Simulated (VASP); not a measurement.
# Te4MoW (an interface model) in VASP: single point with PBEsol

Aim: the single point of Te4MoW (an interface model) with PBEsol.

All numbers are computed with VASP 6.6.1; they aren't measurements. Logs are shortened: lines on timing, memory, paths and dates and some standing lists are left out, and cuts for length are marked.

### 1 The cell of the first run

The cell holds layers of an interface, 6 atoms: a = 3.493 Å, b = 3.493 Å, c = 25.860 Å, α = 90.00°, β = 90.00°, γ = 120.00°.

### 2 Single point, PBEsol

Input file INCAR:

```
PREC = Accurate ; ENCUT = 400
EDIFF = 1E-6 ; ISMEAR = 0
SIGMA = 0.04 ; LREAL = False
LASPH = True ; NELM = 120
ALGO = Normal ; ISIF = 2
LWAVE = False ; LCHARG = False
LDIPOL = True ; IDIPOL = 3
DIPOL = 0.5 0.5 0.500 ; GGA = PS
NBANDS = 35 ; GGA_COMPAT = False
NELMDL = -8
```

Input file KPOINTS:

```
Automatic mesh
0
Gamma
  12 12 1
```

Input file POSCAR:

```
Te4MoW
1.0
    3.4932098299      0.0000000000      0.0000000000
   -1.7466049150      3.0252084534      0.0000000000
    0.0000000000      0.0000000000     25.8600000000
Te Mo W
4 1 1
Direct
    0.6666666667      0.3333333333      0.2948358732
    0.6666666667      0.3333333333      0.4343411158
    0.3333333333      0.6666666667      0.5649015293
    0.3333333333      0.6666666667      0.7051411519
    0.3333333333      0.6666666667      0.3645026359
    0.6666666667      0.3333333333      0.6351176011
```

Potentials or basis: VASP PAW PBE potentials, release 64 (Te, Mo_sv, W_sv).

Run with:

```console
cat potpaw_PBE.64/Te/POTCAR potpaw_PBE.64/Mo_sv/POTCAR potpaw_PBE.64/W_sv/POTCAR > POTCAR
mpirun -np 1 vasp_std > vasp.out
```

OUTCAR:

```text
PREC = Accurate
   ENCUT = 400
   EDIFF = 1E-6
   ISMEAR = 0
   LREAL = False
   LASPH = True
   NELM = 120
   ISIF = 2
   GGA = PS
   NELMDL = -8

 ion  position               nearest neighbor table
   1  0.667  0.333  0.295-   5 2.70   5 2.70   5 2.70   2 3.61
   2  0.667  0.333  0.434-   5 2.71   5 2.71   5 2.71   1 3.61
   3  0.333  0.667  0.565-   6 2.71   6 2.71   6 2.71   4 3.63
   4  0.333  0.667  0.705-   6 2.71   6 2.71   6 2.71   3 3.63
   5  0.333  0.667  0.365-   1 2.70   1 2.70   1 2.70   2 2.71   2 2.71   2 2.71
   6  0.667  0.333  0.635-   4 2.71   4 2.71   4 2.71   3 2.71   3 2.71   3 2.71

  LATTYP: Found a hexagonal cell.
 ALAT       =     3.4932098299
 C/A-ratio  =     7.4029334793

  Lattice vectors:

 A1 = (   3.4932098299,   0.0000000000,   0.0000000000)
 A2 = (  -1.7466049150,   3.0252084534,   0.0000000000)
 A3 = (   0.0000000000,   0.0000000000,  25.8600000000)

Analysis of symmetry for initial positions (statically):
=====================================================================
 Subroutine PRICEL returns:
 Original cell was already a primitive cell.

 Routine SETGRP: Setting up the symmetry group for a
 hexagonal supercell.

 Subroutine GETGRP returns: Found  6 space group operations
 (whereof  6 operations were pure point group operations)
 out of a pool of 24 trial point group operations.

The static configuration has the point symmetry C_3v.

Analysis of symmetry for dynamics (positions and initial velocities):
=====================================================================
 Subroutine PRICEL returns:
 Original cell was already a primitive cell.

 Routine SETGRP: Setting up the symmetry group for a
 hexagonal supercell.

 Subroutine GETGRP returns: Found  6 space group operations
 (whereof  6 operations were pure point group operations)
 out of a pool of 24 trial point group operations.

The dynamic configuration has the point symmetry C_3v.

 Subroutine INISYM returns: Found  6 space group operations
 (whereof  6 operations are pure point group operations),
 and found     1 'primitive' translations

----------------------------------------------------------------------------------------

                                     Primitive cell

  volume of cell :     273.2804

  direct lattice vectors                    reciprocal lattice vectors
     3.493209830  0.000000000  0.000000000     0.286269663  0.165277867  0.000000000
    -1.746604915  3.025208453  0.000000000     0.000000000  0.330555734  0.000000000
     0.000000000  0.000000000 25.860000000     0.000000000  0.000000000  0.038669760

  length of vectors
     3.493209830  3.493209830 25.860000000     0.330555734  0.330555734  0.038669760

  position of ions in fractional coordinates (direct lattice)
     0.666666667  0.333333333  0.294835873
     0.666666667  0.333333333  0.434341116
     0.333333333  0.666666667  0.564901529
     0.333333333  0.666666667  0.705141152
     0.333333333  0.666666667  0.364502636
     0.666666667  0.333333333  0.635117601

  ion indices of the primitive-cell ions
   primitive index   ion index
                 1           1
                 2           2
                 3           3
                 4           4
                 5           5
                 6           6

----------------------------------------------------------------------------------------

 KPOINTS: Automatic mesh

Automatic generation of k-mesh.
 Grid dimensions read from file:
 generate k-points for:   12   12    1

 Generating k-lattice:

  Cartesian coordinates                     Fractional coordinates (reciprocal lattice)
     0.023855805  0.013773156  0.000000000     0.083333333  0.000000000  0.000000000
     0.000000000  0.027546311  0.000000000     0.000000000  0.083333333  0.000000000
     0.000000000  0.000000000  0.038669760     0.000000000  0.000000000  1.000000000

  Length of vectors
     0.027546311  0.027546311  0.038669760

  Shift w.r.t. Gamma in fractional coordinates (k-lattice)
     0.000000000  0.000000000  0.000000000

 Subroutine IBZKPT returns following result:
 ===========================================

 Found     19 irreducible k-points:

 Following reciprocal coordinates:
            Coordinates               Weight
  0.000000  0.000000  0.000000      1.000000
  0.083333  0.000000  0.000000      6.000000
  0.166667 -0.000000  0.000000      6.000000
  0.250000  0.000000  0.000000      6.000000
  0.333333 -0.000000  0.000000      6.000000
  0.416667  0.000000  0.000000      6.000000
[... 11 lines left out ...]
  0.333333  0.250000  0.000000     12.000000
  0.333333  0.333333  0.000000      2.000000
   k-points           NKPTS =     19   k-points in BZ     NKDIM =     19   number of bands    NBANDS=     35
   number of dos      NEDOS =    301   number of ions     NIONS =      6
   total plane-waves  NPLWV = 103680
   dimension x,y,z NGX =    24 NGY =   24 NGZ =  180
   dimension x,y,z NGXF=    48 NGYF=   48 NGZF=  360
   ions per type =               4   1   1
   NGX,Y,Z   is equivalent  to a cutoff of  11.42, 11.42, 11.57 a.u.
   NGXF,Y,Z  is equivalent  to a cutoff of  22.84, 22.84, 23.14 a.u.
 SYSTEM =  unknown system
   PREC   = accura    normal or accurate (medium, high low for compatibility)
   ISTART =      0    job   : 0-new  1-cont  2-samecut
   ICHARG =      2    charge: 1-file 2-atom 10-const
   ISPIN  =      1    spin polarized calculation?
   LNONCOLLINEAR =      F non collinear calculations
   LSORBIT =      F    spin-orbit coupling
   LASPH  =      T    aspherical Exc in radial PAW
   ENCUT  =  400.0 eV  29.40 Ry    5.42 a.u.   5.70  5.70 42.17*2*pi/ulx,y,z
   NELM   =    120;   NELMIN=  2; NELMDL= -8     # of ELM steps
   EDIFF  = 0.1E-05   stopping-criterion for ELM
   LREAL  =      F    real-space projection
   EDIFFG = 0.1E-04   stopping-criterion for IOM
   NSW    =      0    number of steps for IOM
   IBRION =     -1    ionic relax: 0-MD 1-quasi-New 2-CG
   NFREE  =      0    steps in history (QN), initial steepest desc. (CG)
   ISIF   =      2    stress and relaxation
   ISYM   =      2    0-nonsym 1-usesym 2-fastsym
   POTIM  = 0.5000    time-step for ionic-motion
   TEBEG  =    0.0;   TEEND  =   0.0 temperature during run
   PSTRESS=    0.0 pullay stress
   NELECT =      52.0000    total number of electrons
   NUPDOWN=      -1.0000    fix difference up-down
   EMIN   =  10.00;   EMAX   =-10.00  energy-range for DOS
   EFERMI =   0.00;   METHOD = LEGACY
   ISMEAR =     0;   SIGMA  =   0.04  broadening in eV -4-tet -1-fermi 0-gaus
   EFERMI_NEDOS =   21; number of points for ismear=-14 and -15
   IALGO  =     38    algorithm
   IMIX   =      4    mixing-type and parameters
     AMIX     =   0.40;   BMIX     =  1.00
     AMIX_MAG =   1.60;   BMIX_MAG =  1.00
  volume/ion in A,a.u.               =      45.55       307.36
  Fermi-wavevector in a.u.,A,eV,Ry     =   0.941614  1.779393 12.063439  0.886638
  Thomas-Fermi vector in A             =   2.069143
   LORBIT       =      0    0 simple, 1 ext, 2 COOP (PROOUT), +10 PAW based schemes
   GGA     = PS    functional components
   LHFCALC =     F    Hartree Fock is set to
   AEXX    =    0.0000 exact exchange contribution
   IVDW    =     0    specifies the selected vdW correction
   LEPSILON=     F    determine dielectric tensor
   LRPA    =     F    only Hartree local field effects (RPA)
 non-spin polarized calculation
 Gauss-broadening in eV      SIGMA  =   0.04
  energy-cutoff  :      400.00
  volume of cell :      273.28
 maximum number of plane-waves:      5001
 NGX is ok and might be reduce to    24
   NGX = 11   NGY = 11   NGZ = 85

 dipolmoment           0.000000      0.000000      0.002416 electrons x Angstroem

 number of electron      52.0000002 magnetization

 dipolmoment           0.000000      0.000000     -0.002618 electrons x Angstroem

 Free energy of the ion-electron system (eV)
  ---------------------------------------------------
  ext. energy  EPLUGINS =         0.00000000
  ---------------------------------------------------
  free energy    TOTEN  =       -40.73451819 eV

  energy without entropy =      -40.73451819  energy(sigma->0) =      -40.73451819

 E-fermi :   2.4306     XC(G=0):  -6.1853

 val. band max:        2.1719914557   @ k =   0.3333   0.3333   0.0000
 cond. band min:       3.1901109154   @ k =   0.2500   0.1667   0.0000
 fundamental gap:      1.0181194597
 Fermi energy:         2.4306326412

 k-point     1 :       0.0000    0.0000    0.0000
  band No.  band energies     occupation
      1     -71.6664      2.00000
      2     -58.5044      2.00000
      3     -35.9116      2.00000
      4     -35.8324      2.00000
      5     -35.8324      2.00000
      6     -32.7205      2.00000
[... 27 lines left out ...]
     34       5.7460      0.00000
     35       6.3445      0.00000

 k-point     2 :       0.0833    0.0000    0.0000
  band No.  band energies     occupation
      1     -71.6661      2.00000
      2     -58.5037      2.00000
      3     -35.9099      2.00000
      4     -35.8405      2.00000
      5     -35.8343      2.00000
      6     -32.7184      2.00000
[... 27 lines left out ...]
     34       5.5763      0.00000
     35       6.5217      0.00000

 k-point     3 :       0.1667   -0.0000    0.0000
  band No.  band energies     occupation
      1     -71.6654      2.00000
      2     -58.5017      2.00000
      3     -35.9054      2.00000
      4     -35.8627      2.00000
      5     -35.8396      2.00000
      6     -32.7124      2.00000
[... 27 lines left out ...]
     34       5.8301      0.00000
     35       6.8535      0.00000
[... 533 lines left out ...]
 k-point    18 :       0.3333    0.2500    0.0000
  band No.  band energies     occupation
      1     -71.6618      2.00000
      2     -58.4924      2.00000
      3     -35.9318      2.00000
      4     -35.8954      2.00000
      5     -35.8846      2.00000
      6     -32.6868      2.00000
[... 27 lines left out ...]
     34       6.3477      0.00000
     35       6.7606      0.00000

 k-point    19 :       0.3333    0.3333    0.0000
  band No.  band energies     occupation
      1     -71.6617      2.00000
      2     -58.4921      2.00000
      3     -35.9228      2.00000
      4     -35.9093      2.00000
      5     -35.8837      2.00000
      6     -32.6844      2.00000
[... 27 lines left out ...]
     34       6.6265      0.00000
     35       6.8143      0.00000

------------------------ aborting loop because EDIFF is reached ----------------------------------------

 vacuum level on the upper side and lower side of the slab       (xc-potential included)        -0.168        -0.115

  FORCE on cell =-STRESS in cart. coord.  units (eV):
  Direction    XX          YY          ZZ          XY          YZ          ZX
  --------------------------------------------------------------------------------------
  -------------------------------------------------------------------------------------
  Total        0.0716819      0.0716819      0.1506602     -0.0000000      0.0000000     -0.0000000
  in kB        0.4202539      0.4202539      0.8832847     -0.0000000      0.0000000     -0.0000000
  external PRESSURE =       0.5745975 kB  Pullay stress =       0.0000000 kB

 VOLUME and BASIS-vectors are now :
 -----------------------------------------------------------------------------
  energy-cutoff  :      400.00
  volume of cell :      273.28
      direct lattice vectors                 reciprocal lattice vectors
     3.493209830  0.000000000  0.000000000     0.286269663  0.165277867  0.000000000
    -1.746604915  3.025208453  0.000000000     0.000000000  0.330555734  0.000000000
     0.000000000  0.000000000 25.860000000     0.000000000  0.000000000  0.038669760

 POSITION                                       TOTAL-FORCE (eV/Angst)
 -----------------------------------------------------------------------------------
      1.74660      1.00840      7.62446         0.000000      0.000000     -0.033309
      1.74660      1.00840     11.23206         0.000000     -0.000000      0.031277
     -0.00000      2.01681     14.60835         0.000000     -0.000000     -0.037586
     -0.00000      2.01681     18.23495        -0.000000     -0.000000      0.039380
     -0.00000      2.01681      9.42604         0.000000      0.000000     -0.000426
      1.74660      1.00840     16.42414        -0.000000      0.000000      0.000663
 -----------------------------------------------------------------------------------
    total drift:                                0.000000      0.000000      0.000314

  FREE ENERGIE OF THE ION-ELECTRON SYSTEM (eV)
  ---------------------------------------------------
  free  energy   TOTEN  =       -40.7345181924 eV

  energy  without entropy=      -40.7345181924  energy(sigma->0) =      -40.73451819

 vacuum level on the upper side and lower side of the slab         6.796         6.852
```

Run time: 5.9 min. Hardware: 1 thread of Intel Xeon (Emerald Rapids), shared host; peak memory 0.38 GiB.

Results:

- Free energy: -40.7345 eV
- Largest force: 0.039 eV/Å
- Band gap on the k mesh: 1.02 eV (least direct gap 1.05 eV)

Forces in eV/Å, atoms in the order of the input:
```
Te   0.000  0.000 -0.033
Te   0.000  0.000  0.031
Te   0.000  0.000 -0.038
Te   0.000  0.000  0.039
Mo   0.000  0.000  0.000
W    0.000  0.000  0.001
```

Levels at points of the mesh, in eV from the valence-band top:
| k point | band 22 | band 23 | band 24 | band 25 | band 26 | band 27 | band 28 | band 29 | band 30 | band 31 |
| --- | --- | --- | --- | --- | --- | --- | --- | --- | --- | --- |
| (0.00, 0.00, 0.00) | -0.99 | -0.85 | -0.85 | -0.82 | -0.07 | 3.09 | 3.09 | 3.25 | 3.25 | 3.40 |
| (0.50, 0.00, 0.00) | -1.85 | -1.05 | -0.96 | -0.48 | -0.31 | 1.38 | 1.67 | 1.88 | 2.17 | 2.91 |

Caveat: the PAW data sets were made with another functional, which shifts forces and pressure a little; spin-orbit coupling is left out, which moves the levels of the heavy elements.
